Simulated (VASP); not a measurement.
# Zn (P6_3/mmc) in VASP: vibrations by perturbation theory with PBE

Aim: the vibrations by perturbation theory of Zn with PBE.

Everything below comes from runs of VASP 6.6.1. Logs are shortened: lines on timing, memory, paths and dates and some standing lists are left out, and cuts for length are marked.

### 1 The cell of the first run

The structure is hexagonal, space group P6_3/mmc (No. 194). Conventional cell: a = 2.641 Å, b = 2.641 Å, c = 5.062 Å, α = 90.00°, β = 90.00°, γ = 120.00°. Within 3.5 Å of Zn (site symmetry -6m2) lie 12 Zn at 2.64 to 2.95 Å.

### 2 Vibrations by perturbation theory, PBE

File INCAR:

```
ALGO = Normal ; EDIFF = 1E-8
ENCUT = 520 ; GGA = PE
IBRION = 8 ; ISIF = 2
ISMEAR = -1 ; LASPH = True
LCHARG = True ; LREAL = False
LWAVE = False ; NELM = 60
NSW = 1 ; PREC = Accurate
SIGMA = 0.15
```

File KPOINTS:

```
k-points
0
Gamma
  18 18 8
```

File POSCAR:

```
Zn
1.0
    2.6409132399      0.0000000000      0.0000000000
   -1.3204566200      2.2870979549      0.0000000000
    0.0000000000      0.0000000000      5.0619260927
Zn
2
Direct
    0.3333333333      0.6666666667      0.2500000000
    0.6666666667      0.3333333333      0.7500000000
```

Potentials or basis: VASP PAW PBE potentials, release 64 (Zn).

Launch:

```sh
cat potpaw_PBE.64/Zn/POTCAR > POTCAR
mpirun -np 1 vasp_std > vasp.out
```

OUTCAR:

```text
EDIFF = 1E-8
   ENCUT = 520
   GGA = PE
   IBRION = 8
   ISIF = 2
   ISMEAR = -1
   LASPH = True
   LREAL = False
   NELM = 60
   NSW = 1
   PREC = Accurate

 ion  position               nearest neighbor table
   1  0.333  0.667  0.250-   2 2.95   2 2.95   2 2.95   2 2.95   2 2.95   2 2.95
   2  0.667  0.333  0.750-   1 2.95   1 2.95   1 2.95   1 2.95   1 2.95   1 2.95

  LATTYP: Found a hexagonal cell.
 ALAT       =     2.6409132399
 C/A-ratio  =     1.9167332028

  Lattice vectors:

 A1 = (   2.6409132399,   0.0000000000,   0.0000000000)
 A2 = (  -1.3204566200,   2.2870979549,   0.0000000000)
 A3 = (   0.0000000000,   0.0000000000,   5.0619260927)

Analysis of symmetry for initial positions (statically):
=====================================================================
 Subroutine PRICEL returns:
 Original cell was already a primitive cell.

 Routine SETGRP: Setting up the symmetry group for a
 hexagonal supercell.

 Subroutine GETGRP returns: Found 24 space group operations
 (whereof 12 operations were pure point group operations)
 out of a pool of 24 trial point group operations.

The static configuration has the point symmetry D_3d.
 The point group associated with its full space group is D_6h.

Analysis of symmetry for dynamics (positions and initial velocities):
=====================================================================
 Subroutine PRICEL returns:
 Original cell was already a primitive cell.

 Routine SETGRP: Setting up the symmetry group for a
 hexagonal supercell.

 Subroutine GETGRP returns: Found 24 space group operations
 (whereof 12 operations were pure point group operations)
 out of a pool of 24 trial point group operations.

The dynamic configuration has the point symmetry D_3d.
 The point group associated with its full space group is D_6h.

 Subroutine INISYM returns: Found 24 space group operations
 (whereof 12 operations are pure point group operations),
 and found     1 'primitive' translations

----------------------------------------------------------------------------------------

                                     Primitive cell

  volume of cell :      30.5742

  direct lattice vectors                    reciprocal lattice vectors
     2.640913240  0.000000000  0.000000000     0.378656892  0.218617659  0.000000000
    -1.320456620  2.287097955  0.000000000     0.000000000  0.437235317  0.000000000
     0.000000000  0.000000000  5.061926093     0.000000000  0.000000000  0.197553260

  length of vectors
     2.640913240  2.640913240  5.061926093     0.437235317  0.437235317  0.197553260

  position of ions in fractional coordinates (direct lattice)
     0.333333333  0.666666667  0.250000000
     0.666666667  0.333333333  0.750000000

  ion indices of the primitive-cell ions
   primitive index   ion index
                 1           1
                 2           2

----------------------------------------------------------------------------------------

 KPOINTS: k-points

Automatic generation of k-mesh.
 Grid dimensions read from file:
 generate k-points for:   18   18    8

 Generating k-lattice:

  Cartesian coordinates                     Fractional coordinates (reciprocal lattice)
     0.021036494  0.012145425  0.000000000     0.055555556  0.000000000  0.000000000
     0.000000000  0.024290851  0.000000000     0.000000000  0.055555556  0.000000000
     0.000000000  0.000000000  0.024694157     0.000000000  0.000000000  0.125000000

  Length of vectors
     0.024290851  0.024290851  0.024694157

[... 89 lines left out ...]
   NGX =  9   NGY =  9   NGZ = 19

--------------------------------------- Ionic step        1  -------------------------------------------

 number of electron      24.0000012 magnetization

 Free energy of the ion-electron system (eV)
  ---------------------------------------------------
  ext. energy  EPLUGINS =         0.00000000
  ---------------------------------------------------
  free energy    TOTEN  =        -2.23348090 eV

  energy without entropy =       -2.20323075  energy(sigma->0) =       -2.21835583

 E-fermi :   3.0917     XC(G=0): -11.5169

 val. band max:        3.0789020035   @ k =   0.2778   0.1667   0.0000
 cond. band min:       3.1095399939   @ k =   0.3333   0.2778   0.5000
 fundamental gap:      0.0306379905
 Fermi energy:         3.0916908652

 k-point     1 :       0.0000    0.0000    0.0000
  band No.  band energies     occupation
      1      -7.2985      2.00000
      2      -5.5882      2.00000
      3      -4.8811      2.00000
      4      -4.6179      2.00000
      5      -4.6179      2.00000
      6      -4.5757      2.00000
[... 433 lines left out ...]
      3      -5.0491      2.00000
      4      -4.6332      2.00000
      5      -4.4634      2.00000
      6      -4.4600      2.00000
[... 8 lines left out ...]
     15       8.3475      0.00000
     16       9.8985      0.00000

 [... further k-points ...]

------------------------ aborting loop because EDIFF is reached ----------------------------------------

  FORCE on cell =-STRESS in cart. coord.  units (eV):
  Direction    XX          YY          ZZ          XY          YZ          ZX
  --------------------------------------------------------------------------------------
  -------------------------------------------------------------------------------------
  Total        0.0861965      0.0861965      0.0385735     -0.0000000      0.0000000      0.0000000
  in kB        4.5169534      4.5169534      2.0213651     -0.0000000      0.0000000      0.0000000
  external PRESSURE =       3.6850906 kB  Pullay stress =       0.0000000 kB

 VOLUME and BASIS-vectors are now :
 -----------------------------------------------------------------------------
  energy-cutoff  :      520.00
  volume of cell :       30.57
      direct lattice vectors                 reciprocal lattice vectors
     2.640913240  0.000000000  0.000000000     0.378656892  0.218617659  0.000000000
    -1.320456620  2.287097955  0.000000000     0.000000000  0.437235317  0.000000000
     0.000000000  0.000000000  5.061926093     0.000000000  0.000000000  0.197553260

 POSITION                                       TOTAL-FORCE (eV/Angst)
 -----------------------------------------------------------------------------------
     -0.00000      1.52473      1.26548         0.000000      0.000000      0.000000
      1.32046      0.76237      3.79644        -0.000000     -0.000000      0.000000
 -----------------------------------------------------------------------------------
    total drift:                               -0.000000      0.000000      0.000000

  FREE ENERGIE OF THE ION-ELECTRON SYSTEM (eV)
  ---------------------------------------------------
  free  energy   TOTEN  =        -2.2334809049 eV

  energy  without entropy=       -2.2032307489  energy(sigma->0) =       -2.21835583

[... ionic steps 2 to 3 ...]

--------------------------------------- Ionic step        4  -------------------------------------------

------------------------ aborting loop because EDIFF is reached ----------------------------------------

[... ionic steps 5 to 5 ...]

--------------------------------------- Ionic step        6  -------------------------------------------

 Free energy of the ion-electron system (eV)
  ---------------------------------------------------
  ---------------------------------------------------
  free energy    TOTEN  =        -0.22134562 eV

  energy without entropy =       -0.22134562

------------------------ aborting loop because EDIFF is reached ----------------------------------------

 INTERNAL STRAIN TENSOR  FOR ION    1  DIRECTION 3   (eV/Angst):
 -----------------------------------------------------------------------------
     0.00021 -0.00000  0.00000
    -0.00000  0.00021  0.00000
     0.00000 -0.00000  0.00492

 INTERNAL STRAIN TENSOR FOR ION    2 for displacements in x,y,z  (eV/Angst):
          X           Y           Z          XY          YZ          ZX
  --------------------------------------------------------------------------------
  x     0.00000    -0.00000     0.00000    -0.19884     0.00000     0.00000
  y    -0.19884     0.19884     0.00000    -0.00000     0.00000     0.00000
  z    -0.00000     0.00000     0.00000    -0.00000     0.00000     0.00000

 SECOND DERIVATIVES (NOT SYMMETRIZED)
 ------------------------------------
               1X          1Y          1Z          2X          2Y          2Z
  1X    -0.469794    0.000000    0.000000    0.469794   -0.000000    0.000000
  1Y     0.000000   -0.469794    0.000000   -0.000000    0.469794    0.000000
  1Z     0.000000    0.000000   -1.924199    0.000000   -0.000000    1.924199
  2X     0.469794   -0.000000    0.000000   -0.469794    0.000000    0.000000
  2Y    -0.000000    0.469794    0.000000    0.000000   -0.469794    0.000000
  2Z     0.000000   -0.000000    1.924199    0.000000    0.000000   -1.924199

 Eigenvectors and eigenvalues of the dynamical matrix
 ----------------------------------------------------

   1 f  =    3.792582 THz    23.829499 2PiTHz  126.506934 cm-1    15.684854 meV
             X         Y         Z           dx          dy          dz
     -0.000000  1.524732  1.265482     0.000000   -0.000000    0.707107
      1.320457  0.762366  3.796445     0.000000   -0.000000   -0.707107
[... 11 lines left out ...]
   4 f  =    0.000000 THz     0.000000 2PiTHz    0.000001 cm-1     0.000000 meV
             X         Y         Z           dx          dy          dz
     -0.000000  1.524732  1.265482     0.093527   -0.673917    0.192583
      1.320457  0.762366  3.796445     0.093527   -0.673917    0.192583

   5 f/i=    0.000000 THz     0.000000 2PiTHz    0.000000 cm-1     0.000000 meV
             X         Y         Z           dx          dy          dz
     -0.000000  1.524732  1.265482     0.700763    0.086150   -0.038852
      1.320457  0.762366  3.796445     0.700763    0.086150   -0.038852

   6 f/i=    0.000000 THz     0.000000 2PiTHz    0.000002 cm-1     0.000000 meV
             X         Y         Z           dx          dy          dz
     -0.000000  1.524732  1.265482    -0.013565   -0.195994   -0.679266
      1.320457  0.762366  3.796445    -0.013565   -0.195994   -0.679266

--------------------------------------------------------------------------------------------------------

 ELASTIC MODULI CONTR FROM IONIC RELAXATION (kBar)
 Direction    XX          YY          ZZ          XY          YZ          ZX
 --------------------------------------------------------------------------------
 XX          -4.4103      4.4103      0.0000      0.0000      0.0000      0.0000
 YY           4.4103     -4.4103     -0.0000      0.0000      0.0000     -0.0000
 ZZ           0.0000     -0.0000     -0.0000      0.0000      0.0000     -0.0000
 XY           0.0000      0.0000      0.0000     -4.4103      0.0000      0.0000
 YZ           0.0000      0.0000      0.0000      0.0000      0.0000      0.0000
 ZX           0.0000     -0.0000     -0.0000      0.0000      0.0000     -0.0000
 --------------------------------------------------------------------------------
```

Run time: 4.8 min. Hardware: 1 thread of Intel Xeon 6975P-C (Granite Rapids), shared host; peak memory 0.79 GiB.

Results:

```yaml
Highest_phonon_frequency_at_Γ: 127 cm⁻¹
```

Phonon frequencies in cm⁻¹ (negative: imaginary):
```tsv
q point	frequencies
(0.000, 0.000, 0.000)	0 0 0 63 63 127
```
